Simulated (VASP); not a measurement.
# Co (Fm-3m) in VASP: notebook

Runs on Co. Level: PBE. Tasks: single point.

Program: VASP 6.6.1. These are calculated values, not measurements. Logs are shortened: lines on timing, memory, paths and dates and some standing lists are left out, and cuts for length are marked.

## Step 1: The cell of the first run

The structure is cubic, space group Fm-3m (No. 225). The conventional cell has a = 3.513 Å, b = 3.513 Å, c = 3.513 Å, α = 90.00°, β = 90.00°, γ = 90.00°. Within 3.3 Å of Co (site symmetry m-3m) lie 12 Co at 2.48 Å.

## Step 2: Single point, PBE

The input, INCAR:

```
  PREC = Accurate
  ENCUT = 520
  EDIFF = 1E-7
  ISMEAR = -1
  SIGMA = 0.05
  LREAL = F
  LASPH = T
  NELM = 80
  ALGO = Normal
  ISIF = 2
  LWAVE = F
  LCHARG = F
  GGA = PE
  NBANDS = 10
```

The input, KPOINTS:

```
regular mesh
0
Gamma
  18 18 18
```

The input, POSCAR:

```
Co
1.0
    0.0000000000      1.7566572351      1.7566572351
    1.7566572351      0.0000000000      1.7566572351
    1.7566572351      1.7566572351      0.0000000000
Co
1
Direct
    0.0000000000      0.0000000000      0.0000000000
```

Potentials or basis: VASP PAW PBE potentials, release 64 (Co).

Started as:

```console
$ cat potpaw_PBE.64/Co/POTCAR > POTCAR
$ mpirun -np 1 vasp_std > vasp.out
```

OUTCAR:

```text
PREC = Accurate
   ENCUT = 520
   EDIFF = 1E-7
   ISMEAR = -1
   LREAL = F
   LASPH = T
   NELM = 80
   ISIF = 2
   GGA = PE

 ion  position               nearest neighbor table
   1  0.000  0.000  0.000-

  LATTYP: Found a face centered cubic cell.
 ALAT       =     3.5133144702

  Lattice vectors:

 A1 = (   0.0000000000,   1.7566572351,   1.7566572351)
 A2 = (   1.7566572351,   0.0000000000,   1.7566572351)
 A3 = (   1.7566572351,   1.7566572351,   0.0000000000)

Analysis of symmetry for initial positions (statically):
=====================================================================
 Subroutine PRICEL returns:
 Original cell was already a primitive cell.

 Routine SETGRP: Setting up the symmetry group for a
 face centered cubic supercell.

 Subroutine GETGRP returns: Found 48 space group operations
 (whereof 48 operations were pure point group operations)
 out of a pool of 48 trial point group operations.

The static configuration has the point symmetry O_h .

Analysis of symmetry for dynamics (positions and initial velocities):
=====================================================================
 Subroutine PRICEL returns:
 Original cell was already a primitive cell.

 Routine SETGRP: Setting up the symmetry group for a
 face centered cubic supercell.

 Subroutine GETGRP returns: Found 48 space group operations
 (whereof 48 operations were pure point group operations)
 out of a pool of 48 trial point group operations.

The dynamic configuration has the point symmetry O_h .

 Subroutine INISYM returns: Found 48 space group operations
 (whereof 48 operations are pure point group operations),
 and found     1 'primitive' translations

----------------------------------------------------------------------------------------

                                     Primitive cell

  volume of cell :      10.8415

  direct lattice vectors                    reciprocal lattice vectors
     0.000000000  1.756657235  1.756657235    -0.284631509  0.284631509  0.284631509
     1.756657235  0.000000000  1.756657235     0.284631509 -0.284631509  0.284631509
     1.756657235  1.756657235  0.000000000     0.284631509  0.284631509 -0.284631509

  length of vectors
     2.484288486  2.484288486  2.484288486     0.492996235  0.492996235  0.492996235

  position of ions in fractional coordinates (direct lattice)
     0.000000000  0.000000000  0.000000000

  ion indices of the primitive-cell ions
   primitive index   ion index
                 1           1

----------------------------------------------------------------------------------------

 KPOINTS: regular mesh

Automatic generation of k-mesh.
 Grid dimensions read from file:
 generate k-points for:   18   18   18

 Generating k-lattice:

  Cartesian coordinates                     Fractional coordinates (reciprocal lattice)
    -0.015812862  0.015812862  0.015812862     0.055555556  0.000000000  0.000000000
     0.015812862 -0.015812862  0.015812862     0.000000000  0.055555556  0.000000000
     0.015812862  0.015812862 -0.015812862     0.000000000  0.000000000  0.055555556

  Length of vectors
     0.027388680  0.027388680  0.027388680

  Shift w.r.t. Gamma in fractional coordinates (k-lattice)
     0.000000000  0.000000000  0.000000000

 Subroutine IBZKPT returns following result:
 ===========================================

 Found    195 irreducible k-points:

 Following reciprocal coordinates:
            Coordinates               Weight
  0.000000  0.000000  0.000000      1.000000
  0.055556  0.000000  0.000000      8.000000
  0.111111  0.000000  0.000000      8.000000
  0.166667  0.000000  0.000000      8.000000
  0.222222  0.000000  0.000000      8.000000
  0.277778  0.000000  0.000000      8.000000
[... 16 lines left out ...]
 -0.277778  0.055556  0.000000     24.000000
 -0.222222  0.055556  0.000000     24.000000
 [... further k-points ...]
   k-points           NKPTS =    195   k-points in BZ     NKDIM =    195   number of bands    NBANDS=     10
   number of dos      NEDOS =    301   number of ions     NIONS =      1
   total plane-waves  NPLWV =   5832
   dimension x,y,z NGX =    18 NGY =   18 NGZ =   18
   dimension x,y,z NGXF=    36 NGYF=   36 NGZF=   36
   ions per type =               1
   NGX,Y,Z   is equivalent  to a cutoff of  12.05, 12.05, 12.05 a.u.
   NGXF,Y,Z  is equivalent  to a cutoff of  24.09, 24.09, 24.09 a.u.
 SYSTEM =  unknown system
   PREC   = accura    normal or accurate (medium, high low for compatibility)
   ISTART =      0    job   : 0-new  1-cont  2-samecut
   ICHARG =      2    charge: 1-file 2-atom 10-const
   ISPIN  =      1    spin polarized calculation?
   LNONCOLLINEAR =      F non collinear calculations
   LSORBIT =      F    spin-orbit coupling
   LASPH  =      T    aspherical Exc in radial PAW
   ENCUT  =  520.0 eV  38.22 Ry    6.18 a.u.   4.62  4.62  4.62*2*pi/ulx,y,z
   NELM   =     80;   NELMIN=  2; NELMDL= -5     # of ELM steps
   EDIFF  = 0.1E-06   stopping-criterion for ELM
   LREAL  =      F    real-space projection
   EDIFFG = 0.1E-05   stopping-criterion for IOM
   NSW    =      0    number of steps for IOM
   IBRION =     -1    ionic relax: 0-MD 1-quasi-New 2-CG
   NFREE  =      0    steps in history (QN), initial steepest desc. (CG)
   ISIF   =      2    stress and relaxation
   ISYM   =      2    0-nonsym 1-usesym 2-fastsym
   POTIM  = 0.5000    time-step for ionic-motion
   TEBEG  =    0.0;   TEEND  =   0.0 temperature during run
   PSTRESS=    0.0 pullay stress
   NELECT =       9.0000    total number of electrons
   NUPDOWN=      -1.0000    fix difference up-down
   EMIN   =  10.00;   EMAX   =-10.00  energy-range for DOS
   EFERMI =   0.00;   METHOD = LEGACY
   ISMEAR =    -1;   SIGMA  =   0.05  broadening in eV -4-tet -1-fermi 0-gaus
   EFERMI_NEDOS =   21; number of points for ismear=-14 and -15
   IALGO  =     38    algorithm
   IMIX   =      4    mixing-type and parameters
     AMIX     =   0.40;   BMIX     =  1.00
     AMIX_MAG =   1.60;   BMIX_MAG =  1.00
  volume/ion in A,a.u.               =      10.84        73.16
  Fermi-wavevector in a.u.,A,eV,Ry     =   1.538599  2.907530 32.208873  2.367285
  Thomas-Fermi vector in A             =   2.644944
   LORBIT       =      0    0 simple, 1 ext, 2 COOP (PROOUT), +10 PAW based schemes
   GGA     = PE    functional components
   LHFCALC =     F    Hartree Fock is set to
   AEXX    =    0.0000 exact exchange contribution
   IVDW    =     0    specifies the selected vdW correction
   LEPSILON=     F    determine dielectric tensor
   LRPA    =     F    only Hartree local field effects (RPA)
 non-spin polarized calculation
  energy-cutoff  :      520.00
  volume of cell :       10.84
 maximum number of plane-waves:       303
   NGX =  9   NGY =  9   NGZ =  9

 number of electron       9.0000000 magnetization

 Free energy of the ion-electron system (eV)
  ---------------------------------------------------
  ext. energy  EPLUGINS =         0.00000000
  ---------------------------------------------------
  free energy    TOTEN  =        -6.82776654 eV

  energy without entropy =       -6.80813446  energy(sigma->0) =       -6.81795050

 E-fermi :  10.1044     XC(G=0): -13.4268

 val. band max:       10.1006613880   @ k =  -0.3333   0.3333   0.0000
 cond. band min:      10.1059720245   @ k =   0.5000   0.3889   0.0556
 fundamental gap:      0.0053106365
 Fermi energy:        10.1044429386

 k-point     1 :       0.0000    0.0000    0.0000
  band No.  band energies     occupation
      1       1.3409      2.00000
      2       8.3184      2.00000
      3       8.3184      2.00000
      4       8.3184      2.00000
      5       9.5698      1.99995
      6       9.5698      1.99995
      7      33.2297      0.00000
      8      37.8357      0.00000
      9      37.8357      0.00000
     10      37.8357      0.00000

 k-point     2 :       0.0556    0.0000    0.0000
  band No.  band energies     occupation
      1       1.4641      2.00000
      2       8.2797      2.00000
      3       8.3497      2.00000
      4       8.3497      2.00000
      5       9.5555      1.99997
      6       9.5555      1.99997
      7      32.9986      0.00000
      8      36.3069      0.00000
      9      37.6237      0.00000
     10      37.6237      0.00000

 k-point     3 :       0.1111    0.0000    0.0000
  band No.  band energies     occupation
      1       1.8276      2.00000
      2       8.1745      2.00000
      3       8.4309      2.00000
      4       8.4309      2.00000
      5       9.5254      1.99998
      6       9.5254      1.99998
      7      31.7001      0.00000
      8      34.7640      0.00000
      9      37.1732      0.00000
     10      37.1732      0.00000

 k-point     4 :       0.1667    0.0000    0.0000
  band No.  band energies     occupation
      1       2.4111      2.00000
      2       8.0352      2.00000
      3       8.5209      2.00000
      4       8.5209      2.00000
      5       9.5199      1.99998
      6       9.5199      1.99998
      7      29.2369      0.00000
      8      34.2077      0.00000
      9      36.7024      0.00000
     10      36.7024      0.00000
[... 222 lines left out ...]
 k-point    22 :      -0.3333    0.0556    0.0000
  band No.  band energies     occupation
      1       5.0727      2.00000
      2       8.2209      2.00000
      3       8.3647      2.00000
      4       8.4409      2.00000
      5       9.9431      1.92367
      6      10.3577      0.01255
      7      20.7365      0.00000
      8      31.6320      0.00000
      9      34.4983      0.00000
     10      37.0082      0.00000

 k-point    23 :      -0.2778    0.0556    0.0000
  band No.  band energies     occupation
      1       4.3857      2.00000
      2       7.8901      2.00000
      3       8.4650      2.00000
      4       8.5356      2.00000
      5       9.6873      1.99952
      6      10.0822      1.21836
      7      23.1309      0.00000
      8      31.9256      0.00000
      9      35.0248      0.00000
     10      37.8069      0.00000

 k-point    24 :      -0.2222    0.0556    0.0000
  band No.  band energies     occupation
      1       3.5470      2.00000
      2       7.8438      2.00000
      3       8.5422      2.00000
      4       8.6035      2.00000
      5       9.4758      1.99999
      6       9.8452      1.98886
      7      25.7233      0.00000
      8      32.3011      0.00000
      9      35.6453      0.00000
     10      38.0809      0.00000

 [... further k-points ...]
[... 5 lines left out ...]
  --------------------------------------------------------------------------------------
  -------------------------------------------------------------------------------------
  Total       -0.8079413     -0.8079413     -0.8079413      0.0000000      0.0000000     -0.0000000
  in kB     -119.3986233   -119.3986233   -119.3986233      0.0000000      0.0000000     -0.0000000
  external PRESSURE =    -119.3986233 kB  Pullay stress =       0.0000000 kB

 VOLUME and BASIS-vectors are now :
 -----------------------------------------------------------------------------
  energy-cutoff  :      520.00
  volume of cell :       10.84
      direct lattice vectors                 reciprocal lattice vectors
     0.000000000  1.756657235  1.756657235    -0.284631509  0.284631509  0.284631509
     1.756657235  0.000000000  1.756657235     0.284631509 -0.284631509  0.284631509
     1.756657235  1.756657235  0.000000000     0.284631509  0.284631509 -0.284631509

 POSITION                                       TOTAL-FORCE (eV/Angst)
 -----------------------------------------------------------------------------------
      0.00000      0.00000      0.00000         0.000000      0.000000      0.000000
 -----------------------------------------------------------------------------------
    total drift:                                0.000000     -0.000000     -0.000000

  FREE ENERGIE OF THE ION-ELECTRON SYSTEM (eV)
  ---------------------------------------------------
  free  energy   TOTEN  =        -6.8277665397 eV

  energy  without entropy=       -6.8081344599  energy(sigma->0) =       -6.81795050
```

It took 10 s on 1 thread of Intel Xeon 6975P-C (Granite Rapids), shared host; peak memory 0.13 GiB.

Results:

| Quantity | Value |
| --- | --- |
| Free energy | -6.8278 eV |
| Pressure | -11.9 GPa |

Caveat: the run has no spin polarisation. Spin polarisation is off, so any magnetic state and its effect on volume and gap are missing.

## Step 3: Single point, PBE, collinear spin, ferromagnetic start

The input, INCAR:

```
PREC = Accurate
ENCUT = 520
EDIFF = 1E-6
ISMEAR = -1
SIGMA = 0.05
LREAL = False
LASPH = True
NELM = 150
ALGO = Normal
ISIF = 2
LWAVE = False
LCHARG = False
ISPIN = 2
MAGMOM = 2
LORBIT = 11
LMAXMIX = 4
GGA = PE
NBANDS = 14
```

KPOINTS is that of step 2.

POSCAR is that of step 2.

Potentials or basis: VASP PAW PBE potentials, release 64 (Co).

Started as:

```console
$ cat potpaw_PBE.64/Co/POTCAR > POTCAR
$ mpirun -np 1 vasp_std > vasp.out
```

It took 29 s on 1 thread of Intel Xeon 6975P-C (Granite Rapids), shared host; peak memory 0.15 GiB.

The run converged. Its results:

```
Free energy                                           : -7.0245 eV
Pressure                                              : 0.4 GPa
Net moment                                            : 1.63 μB per cell
Site moments                                          : Co +1.64 μB
Valence electrons inside the program's atomic spheres : Co 8.27
```

Levels at points of the mesh, in eV from the Fermi level:
Spin up:
| k point | band 2 | band 3 | band 4 | band 5 | band 6 | band 7 | band 8 | band 9 |
| --- | --- | --- | --- | --- | --- | --- | --- | --- |
| (0.00, 0.00, 0.00) | -2.72 | -2.72 | -2.72 | -1.68 | -1.68 | 23.04 | 27.39 | 27.39 |
| (0.50, 0.00, 0.00) | -2.85 | -2.85 | -0.78 | -0.78 | -0.30 | 6.13 | 21.60 | 24.91 |
| (0.50, 0.50, 0.00) | -4.67 | -0.89 | -0.52 | -0.52 | 2.51 | 9.58 | 14.89 | 14.89 |
Spin down:
```
           k point  band 1  band 2  band 3  band 4  band 5  band 6  band 7  band 8  band 9
(0.00, 0.00, 0.00)   -9.01   -1.16   -1.16   -1.16    0.29    0.29   22.72   27.55   27.55
(0.50, 0.00, 0.00)   -4.31   -1.17   -1.17   -0.34    1.12    1.12    7.13   21.30   25.22
(0.50, 0.50, 0.00)   -4.12   -3.41    1.17    1.29    1.29    2.52   10.48   15.06   15.06
```
